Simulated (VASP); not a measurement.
# NiO in VASP: notebook

NiO is run at these levels: PBE; tasks: single point.

Everything below comes from runs of VASP 6.6.1. Logs are shortened: lines on timing, memory, paths and dates and some standing lists are left out, and cuts for length are marked.

**1. The cell of the first run**

It takes space group P4mm (No. 99, tetragonal). The conventional cell has a = 2.693 Å, b = 2.693 Å, c = 3.030 Å, α = 90.00°, β = 90.00°, γ = 90.00°. Within 2.5 Å of Ni (site symmetry 4mm) lie 4 O at 1.90 Å. O (site symmetry 4mm) has 4 Ni at 1.90 Å within 2.5 Å.

**2. Single point, PBE, collinear spin, ferromagnetic start**

Contents of INCAR:

```
SYSTEM = NiO
PREC     = Accurate       ! precision mode
ENCUT    = 520            ! plane-wave cutoff, eV
EDIFF    = 1E-7           ! SCF threshold, eV
ISMEAR   = 0              ! smearing method
SIGMA    = 0.1            ! smearing width, eV
LREAL    = .False.        ! projectors in reciprocal space
LASPH    = .True.         ! aspherical terms in the spheres
NELM     = 150            ! most SCF steps
ALGO     = Normal         ! electronic algorithm
ISIF     = 2              ! what is computed and relaxed
LWAVE    = .False.        ! write WAVECAR
LCHARG   = .False.        ! write CHGCAR
ISPIN    = 2              ! spin polarisation
MAGMOM   = 2 0            ! initial moments
LORBIT   = 11             ! projections on sites
LMAXMIX  = 4              ! l up to which the mixer works
GGA      = PE             ! functional
NBANDS   = 19             ! bands
```

Contents of KPOINTS:

```
regular mesh
0
Gamma
  6 6 6
  0 0 0
```

Contents of POSCAR:

```
NiO
1.0
    2.6934392731      0.0000000000      0.0000000000
    0.0000000000      2.6934392731      0.0000000000
    0.0000000000      0.0000000000      3.0298015498
Ni O
1 1
Direct
    0.0000000000      0.0000000000      0.7429775738
    0.5000000000      0.5000000000      0.7379636662
```

Potentials or basis: VASP PAW PBE potentials, release 64 (Ni, O).

Launch:

```console
$ cat potpaw_PBE.64/Ni/POTCAR potpaw_PBE.64/O/POTCAR > POTCAR
$ mpirun -np 1 vasp_std > vasp.out
```

OUTCAR:

```text
SYSTEM = NiO
   PREC = Accurate
   ENCUT = 520
   EDIFF = 1E-7
   ISMEAR = 0
   LREAL = .False.
   LASPH = .True.
   NELM = 150
   ISIF = 2
   ISPIN = 2
   LORBIT = 11
   GGA = PE

 ion  position               nearest neighbor table
   1  0.000  0.000  0.743-   2 1.90   2 1.90   2 1.90   2 1.90
   2  0.500  0.500  0.738-   1 1.90   1 1.90   1 1.90   1 1.90

  LATTYP: Found a simple tetragonal cell.
 ALAT       =     2.6934392731
 C/A-ratio  =     1.1248820718

  Lattice vectors:

 A1 = (   2.6934392731,   0.0000000000,   0.0000000000)
 A2 = (   0.0000000000,   2.6934392731,   0.0000000000)
 A3 = (   0.0000000000,   0.0000000000,   3.0298015498)

Analysis of symmetry for initial positions (statically):
=====================================================================
 Subroutine PRICEL returns:
 Original cell was already a primitive cell.

 Routine SETGRP: Setting up the symmetry group for a
 simple tetragonal supercell.

 Subroutine GETGRP returns: Found  8 space group operations
 (whereof  8 operations were pure point group operations)
 out of a pool of 16 trial point group operations.

The static configuration has the point symmetry C_4v.

Analysis of symmetry for dynamics (positions and initial velocities):
=====================================================================
 Subroutine PRICEL returns:
 Original cell was already a primitive cell.

 Routine SETGRP: Setting up the symmetry group for a
 simple tetragonal supercell.

 Subroutine GETGRP returns: Found  8 space group operations
 (whereof  8 operations were pure point group operations)
 out of a pool of 16 trial point group operations.

The dynamic configuration has the point symmetry C_4v.

Analysis of structural, dynamic, and magnetic symmetry:
=====================================================================
 Subroutine PRICEL returns:
 Original cell was already a primitive cell.

 Routine SETGRP: Setting up the symmetry group for a
 simple tetragonal supercell.

 Subroutine GETGRP returns: Found  8 space group operations
 (whereof  8 operations were pure point group operations)
 out of a pool of 16 trial point group operations.

The overall configuration has the point symmetry C_4v.

 Subroutine INISYM returns: Found  8 space group operations
 (whereof  8 operations are pure point group operations),
 and found     1 'primitive' translations

----------------------------------------------------------------------------------------

                                     Primitive cell

  volume of cell :      21.9800

  direct lattice vectors                    reciprocal lattice vectors
     2.693439273  0.000000000  0.000000000     0.371272525  0.000000000  0.000000000
     0.000000000  2.693439273  0.000000000     0.000000000  0.371272525  0.000000000
     0.000000000  0.000000000  3.029801550     0.000000000  0.000000000  0.330054620

  length of vectors
     2.693439273  2.693439273  3.029801550     0.371272525  0.371272525  0.330054620

  position of ions in fractional coordinates (direct lattice)
     0.000000000  0.000000000  0.742977574
     0.500000000  0.500000000  0.737963666

  ion indices of the primitive-cell ions
   primitive index   ion index
                 1           1
                 2           2

----------------------------------------------------------------------------------------

 KPOINTS: regular mesh

Automatic generation of k-mesh.
 Grid dimensions read from file:
 generate k-points for:    6    6    6

 Generating k-lattice:

  Cartesian coordinates                     Fractional coordinates (reciprocal lattice)
     0.061878754  0.000000000  0.000000000     0.166666667  0.000000000  0.000000000
     0.000000000  0.061878754  0.000000000     0.000000000  0.166666667  0.000000000
     0.000000000  0.000000000  0.055009103     0.000000000  0.000000000  0.166666667

  Length of vectors
     0.061878754  0.061878754  0.055009103

  Shift w.r.t. Gamma in fractional coordinates (k-lattice)
     0.000000000  0.000000000  0.000000000

 Subroutine IBZKPT returns following result:
 ===========================================

 Found     40 irreducible k-points:

 Following reciprocal coordinates:
            Coordinates               Weight
  0.000000  0.000000  0.000000      1.000000
  0.166667  0.000000  0.000000      4.000000
  0.333333  0.000000  0.000000      4.000000
  0.500000  0.000000  0.000000      2.000000
  0.166667  0.166667  0.000000      4.000000
  0.333333  0.166667  0.000000      8.000000
[... 16 lines left out ...]
  0.333333  0.000000  0.333333      8.000000
  0.500000  0.000000  0.333333      4.000000
 [... further k-points ...]
   k-points           NKPTS =     40   k-points in BZ     NKDIM =     40   number of bands    NBANDS=     19
   number of dos      NEDOS =    301   number of ions     NIONS =      2
   total plane-waves  NPLWV =   9600
   dimension x,y,z NGX =    20 NGY =   20 NGZ =   24
   dimension x,y,z NGXF=    40 NGYF=   40 NGZF=   48
   ions per type =               1   1
   NGX,Y,Z   is equivalent  to a cutoff of  12.34, 12.34, 13.17 a.u.
   NGXF,Y,Z  is equivalent  to a cutoff of  24.69, 24.69, 26.34 a.u.
 SYSTEM =  NiO
   PREC   = accura    normal or accurate (medium, high low for compatibility)
   ISTART =      0    job   : 0-new  1-cont  2-samecut
   ICHARG =      2    charge: 1-file 2-atom 10-const
   ISPIN  =      2    spin polarized calculation?
   LNONCOLLINEAR =      F non collinear calculations
   LSORBIT =      F    spin-orbit coupling
   LASPH  =      T    aspherical Exc in radial PAW
   ENCUT  =  520.0 eV  38.22 Ry    6.18 a.u.   5.01  5.01  5.63*2*pi/ulx,y,z
   NELM   =    150;   NELMIN=  2; NELMDL= -5     # of ELM steps
   EDIFF  = 0.1E-06   stopping-criterion for ELM
   LREAL  =      F    real-space projection
   EDIFFG = 0.1E-05   stopping-criterion for IOM
   NSW    =      0    number of steps for IOM
   IBRION =     -1    ionic relax: 0-MD 1-quasi-New 2-CG
   NFREE  =      0    steps in history (QN), initial steepest desc. (CG)
   ISIF   =      2    stress and relaxation
   ISYM   =      2    0-nonsym 1-usesym 2-fastsym
   POTIM  = 0.5000    time-step for ionic-motion
   TEBEG  =    0.0;   TEEND  =   0.0 temperature during run
   PSTRESS=    0.0 pullay stress
   NELECT =      16.0000    total number of electrons
   NUPDOWN=      -1.0000    fix difference up-down
   EMIN   =  10.00;   EMAX   =-10.00  energy-range for DOS
   EFERMI =   0.00;   METHOD = LEGACY
   ISMEAR =     0;   SIGMA  =   0.10  broadening in eV -4-tet -1-fermi 0-gaus
   EFERMI_NEDOS =   21; number of points for ismear=-14 and -15
   IALGO  =     38    algorithm
   IMIX   =      4    mixing-type and parameters
     AMIX     =   0.40;   BMIX     =  1.00
     AMIX_MAG =   1.60;   BMIX_MAG =  1.00
  volume/ion in A,a.u.               =      10.99        74.16
  Fermi-wavevector in a.u.,A,eV,Ry     =   1.472670  2.782942 29.507711  2.168756
  Thomas-Fermi vector in A             =   2.587656
   LORBIT       =     11    0 simple, 1 ext, 2 COOP (PROOUT), +10 PAW based schemes
   GGA     = PE    functional components
   LHFCALC =     F    Hartree Fock is set to
   AEXX    =    0.0000 exact exchange contribution
   IVDW    =     0    specifies the selected vdW correction
   LEPSILON=     F    determine dielectric tensor
   LRPA    =     F    only Hartree local field effects (RPA)
 spin polarized calculation
 Gauss-broadening in eV      SIGMA  =   0.10
  energy-cutoff  :      520.00
  volume of cell :       21.98
 maximum number of plane-waves:       608
   NGX = 11   NGY = 11   NGZ = 11

 number of electron      15.9999988 magnetization       1.0067366

 Free energy of the ion-electron system (eV)
  ---------------------------------------------------
  ext. energy  EPLUGINS =         0.00000000
  ---------------------------------------------------
  free energy    TOTEN  =       -11.40067743 eV

  energy without entropy =      -11.39474609  energy(sigma->0) =      -11.39771176

 E-fermi :   5.4082     XC(G=0): -11.3093

 val. band max:        5.4071816069   @ k =   0.1667   0.1667   0.0000
 cond. band min:       5.4271358966   @ k =   0.3333   0.1667   0.5000
 fundamental gap:      0.0199542897
 Fermi energy:         5.4081719240

 spin component 1

 k-point     1 :       0.0000    0.0000    0.0000
  band No.  band energies     occupation
      1     -14.9080      1.00000
      2       1.8223      1.00000
      3       1.8223      1.00000
      4       1.8837      1.00000
      5       1.9288      1.00000
      6       2.4965      1.00000
[... 11 lines left out ...]
     18      34.7536      0.00000
     19      34.7536      0.00000

 k-point     2 :       0.1667    0.0000    0.0000
  band No.  band energies     occupation
      1     -14.6592      1.00000
      2      -0.0852      1.00000
      3       0.4407      1.00000
      4       1.6336      1.00000
      5       2.6386      1.00000
      6       2.8603      1.00000
[... 476 lines left out ...]
 k-point    24 :       0.5000    0.0000    0.3333
  band No.  band energies     occupation
      1     -13.6051      1.00000
      2      -2.7944      1.00000
      3      -1.0777      1.00000
      4      -0.0835      1.00000
      5       3.7911      1.00000
      6       3.8396      1.00000
[... 11 lines left out ...]
     18      33.2803      0.00000
     19      35.7359      0.00000

 [... further k-points ...]

 spin component 2

 k-point     1 :       0.0000    0.0000    0.0000
  band No.  band energies     occupation
      1     -14.6214      1.00000
      2       2.0257      1.00000
      3       2.0257      1.00000
      4       2.2753      1.00000
      5       2.4496      1.00000
      6       2.9630      1.00000
[... 11 lines left out ...]
     18      34.9229      0.00000
     19      34.9230      0.00000

 k-point     2 :       0.1667    0.0000    0.0000
  band No.  band energies     occupation
      1     -14.3675      1.00000
      2       0.1365      1.00000
      3       1.0111      1.00000
      4       2.1960      1.00000
      5       3.1265      1.00000
      6       3.2536      1.00000
[... 476 lines left out ...]
 k-point    24 :       0.5000    0.0000    0.3333
  band No.  band energies     occupation
      1     -13.2883      1.00000
      2      -2.5939      1.00000
      3      -0.4139      1.00000
      4       0.4241      1.00000
      5       4.4152      1.00000
      6       4.6566      1.00000
[... 11 lines left out ...]
     18      33.3581      0.00000
     19      35.8599      0.00000

 [... further k-points ...]
[... 5 lines left out ...]
  --------------------------------------------------------------------------------------
  -------------------------------------------------------------------------------------
  Total        0.5932052      0.5932052      0.2552916      0.0000000      0.0000000      0.0000000
  in kB       43.2401295     43.2401295     18.6088095      0.0000000      0.0000000      0.0000000
  external PRESSURE =      35.0296895 kB  Pullay stress =       0.0000000 kB

 VOLUME and BASIS-vectors are now :
 -----------------------------------------------------------------------------
  energy-cutoff  :      520.00
  volume of cell :       21.98
      direct lattice vectors                 reciprocal lattice vectors
     2.693439273  0.000000000  0.000000000     0.371272525  0.000000000  0.000000000
     0.000000000  2.693439273  0.000000000     0.000000000  0.371272525  0.000000000
     0.000000000  0.000000000  3.029801550     0.000000000  0.000000000  0.330054620

 POSITION                                       TOTAL-FORCE (eV/Angst)
 -----------------------------------------------------------------------------------
      0.00000      0.00000      2.25107         0.000000     -0.000000     -0.019114
      1.34672      1.34672      2.23588        -0.000000      0.000000      0.019114
 -----------------------------------------------------------------------------------
    total drift:                               -0.000000      0.000000      0.000267

  FREE ENERGIE OF THE ION-ELECTRON SYSTEM (eV)
  ---------------------------------------------------
  free  energy   TOTEN  =       -11.4006774271 eV

  energy  without entropy=      -11.3947460856  energy(sigma->0) =      -11.39771176

 total charge

# of ion       s       p       d       tot
------------------------------------------
    1        0.407   0.488   8.338   9.233
    2        1.559   3.434   0.000   4.993
--------------------------------------------------
tot          1.966   3.922   8.338  14.226

 magnetization (x)

# of ion       s       p       d       tot
------------------------------------------
    1        0.011   0.002   0.801   0.814
    2        0.016   0.157   0.000   0.173
--------------------------------------------------
tot          0.027   0.159   0.801   0.987
```

Wall time 32 s (1 thread of AMD EPYC 7R13 (Zen 3), shared host); peak memory 0.12 GiB.

Results:

| Quantity | Value |
| --- | --- |
| Free energy | -11.4007 eV |
| Pressure | 3.5 GPa |
| Largest force | 0.019 eV/Å |
| Net moment | 1.01 μB per cell |
| Site moments | Ni +0.81; O +0.17 μB |
| Valence electrons inside the program's atomic spheres | Ni 9.23; O 4.99 |

Forces on the atoms (eV/Å):
```
Ni   0.000  0.000 -0.019
O    0.000  0.000  0.019
```

Stress tensor (GPa, compression positive):
```
4.32 0.00 0.00
0.00 4.32 0.00
0.00 0.00 1.86
```

Levels at points of the mesh, in eV from the Fermi level:
Spin up:
```csv
k point,band 6,band 7,band 8,band 9,band 10,band 11,band 12,band 13
"(0.00, 0.00, 0.00)",-2.91,-2.59,-1.56,-1.56,2.27,14.58,15.25,16.03
"(0.50, 0.00, 0.00)",-1.48,-1.22,-0.11,1.87,6.93,7.81,13.55,15.78
"(0.50, 0.50, 0.00)",-2.10,-2.01,-1.31,-1.26,5.56,11.48,11.48,15.03
"(0.00, 0.00, 0.50)",-2.58,-1.77,-1.77,-1.11,5.19,6.95,18.38,19.69
"(0.50, 0.00, 0.50)",-1.44,-0.38,-0.34,1.89,3.52,11.65,12.35,13.18
"(0.50, 0.50, 0.50)",-2.65,-1.30,-1.26,-1.12,8.23,9.94,11.61,11.61
```
Spin down:
```csv
k point,band 6,band 7,band 8,band 9,band 10,band 11
"(0.00, 0.00, 0.00)",-2.45,-1.12,-0.68,-0.68,2.59,14.78
"(0.50, 0.00, 0.00)",-0.76,-0.60,0.72,2.96,6.97,8.04
"(0.50, 0.50, 0.00)",-1.28,-1.28,-0.77,0.20,5.76,11.50
"(0.00, 0.00, 0.50)",-1.10,-0.93,-0.93,-0.37,5.44,7.21
"(0.50, 0.00, 0.50)",-0.80,0.31,0.45,2.98,3.50,11.79
"(0.50, 0.50, 0.50)",-1.91,-0.77,-0.37,0.21,8.23,10.22
```

Caveat: the k points lie up to 0.39 Å⁻¹ apart; a cell with one magnetic atom can't hold antiferromagnetic order, which such compounds often take; semilocal functionals often make such compounds metallic where correlation or magnetic order opens a gap, which also shifts bond lengths. With open d or f shells a metallic result of PBE can be an artefact of self-interaction; +U or a hybrid may open a gap.

**3. Single point, PBE**

This run uses another cell than the first one, of 11.70 Å³/atom, 1.065 times its volume.

Contents of INCAR:

```
SYSTEM = NiO
PREC = Accurate
ENCUT = 520
EDIFF = 1E-7
ISMEAR = 0
SIGMA = 0.1
LREAL = .False.
LASPH = .True.
NELM = 100
ALGO = Normal
ISIF = 2
LWAVE = .False.
LCHARG = .False.
GGA = PE
NBANDS = 15
```

Contents of KPOINTS:

```
Automatic mesh
0
Gamma
  20 20 18
  0 0 0
```

Contents of POSCAR:

```
NiO
1.0
    2.6878338147      0.0000000000      0.0000000000
    0.0000000000      2.6878338147      0.0000000000
    0.0000000000      0.0000000000      3.2395908856
Ni O
1 1
Direct
    0.0000000000      0.0000000000      0.5000000000
    0.5000000000      0.5000000000      0.5000000000
```

Potentials or basis: VASP PAW PBE potentials, release 64 (Ni, O).

Launch:

```console
$ cat potpaw_PBE.64/Ni/POTCAR potpaw_PBE.64/O/POTCAR > POTCAR
$ mpirun -np 1 vasp_std > vasp.out
```

It took 2.9 min on 1 thread of AMD EPYC 7R13 (Zen 3), shared host; peak memory 0.29 GiB.

The run converged. Its results:

| Property | Result |
| --- | --- |
| Free energy | -11.3430 eV |
| Pressure | 0.6 GPa |
| Band gap on the k mesh | zero (band 8 reaches 5.09 eV, above the bottom of band 9 at 3.66 eV) |

Stress tensor (GPa, compression positive):
```
0.92 0.00 0.00
0.00 0.92 0.00
0.00 0.00 0.00
```

Levels at points of the mesh, in eV from the Fermi level:
| k point | band 4 | band 5 | band 6 | band 7 | band 8 | band 9 | band 10 | band 11 | band 12 | band 13 |
| --- | --- | --- | --- | --- | --- | --- | --- | --- | --- | --- |
| (0.00, 0.00, 0.00) | -3.43 | -3.19 | -2.26 | -1.74 | -0.93 | -0.93 | 2.54 | 13.82 | 13.82 | 16.47 |
| (0.50, 0.00, 0.00) | -4.22 | -1.58 | -0.84 | -0.82 | 0.42 | 2.52 | 7.03 | 7.93 | 12.16 | 15.37 |
| (0.50, 0.50, 0.00) | -2.35 | -1.56 | -1.56 | -1.23 | -0.87 | -0.43 | 6.12 | 11.60 | 11.60 | 14.62 |
| (0.00, 0.00, 0.50) | -3.34 | -3.13 | -1.74 | -1.06 | -1.06 | -0.63 | 5.11 | 6.59 | 18.32 | 20.02 |
| (0.50, 0.00, 0.50) | -5.29 | -1.02 | -0.95 | 0.01 | 0.27 | 2.53 | 3.88 | 11.45 | 11.79 | 12.78 |
| (0.50, 0.50, 0.50) | -3.14 | -1.96 | -1.96 | -0.87 | -0.58 | -0.42 | 8.66 | 9.62 | 11.78 | 11.78 |

Caveat: the run has no spin polarisation; semilocal functionals often make such compounds metallic where correlation or magnetic order opens a gap, which also shifts bond lengths. Spin polarisation is off, so any magnetic state and its effect on volume and gap are missing.

**4. Single point, PBE**

This run uses another cell than the first one, of 11.70 Å³/atom, 1.065 times its volume.

Contents of INCAR:

```
PREC = Accurate ; ENCUT = 520
EDIFF = 1E-6 ; ISMEAR = 0
SIGMA = 0.1 ; LREAL = False
LASPH = True ; NELM = 60
ALGO = Normal ; ISIF = 2
LWAVE = False ; LCHARG = False
GGA = PE ; NBANDS = 15
```

Contents of KPOINTS:

```
Automatic mesh
0
Gamma
  20 20 18
```

POSCAR is that of step 3.

Launch:

```console
$ cat potpaw_PBE.64/Ni/POTCAR potpaw_PBE.64/O/POTCAR > POTCAR
$ mpirun -np 1 vasp_std > vasp.out
```

It took 3.3 min on 1 thread of AMD EPYC 7R13 (Zen 3), shared host; peak memory 0.29 GiB.

It converged, with:

| Quantity | Value |
| --- | --- |
| Free energy | -11.3430 eV |
| Pressure | 0.5 GPa |
| Band gap on the k mesh | zero (band 8 reaches 5.09 eV, above the bottom of band 9 at 3.66 eV) |

Stress tensor (GPa, compression positive):
```
 0.78  0.00  0.00
 0.00  0.78  0.00
 0.00  0.00 -0.15
```

Levels at points of the mesh, in eV from the Fermi level:
```csv
k point,band 4,band 5,band 6,band 7,band 8,band 9,band 10,band 11,band 12,band 13
"(0.00, 0.00, 0.00)",-3.43,-3.19,-2.26,-1.74,-0.93,-0.93,2.54,13.82,13.82,16.47
"(0.50, 0.00, 0.00)",-4.22,-1.58,-0.84,-0.82,0.42,2.52,7.03,7.93,12.16,15.37
"(0.50, 0.50, 0.00)",-2.35,-1.56,-1.56,-1.23,-0.87,-0.43,6.12,11.60,11.60,14.62
"(0.00, 0.00, 0.50)",-3.34,-3.13,-1.74,-1.06,-1.06,-0.63,5.11,6.59,18.32,20.02
"(0.50, 0.00, 0.50)",-5.29,-1.02,-0.95,0.01,0.27,2.53,3.87,11.45,11.79,12.78
"(0.50, 0.50, 0.50)",-3.14,-1.96,-1.96,-0.87,-0.58,-0.42,8.66,9.62,11.78,11.78
```

Caveat: the run has no spin polarisation; semilocal functionals often make such compounds metallic where correlation or magnetic order opens a gap, which also shifts bond lengths. Spin polarisation is off, so any magnetic state and its effect on volume and gap are missing.
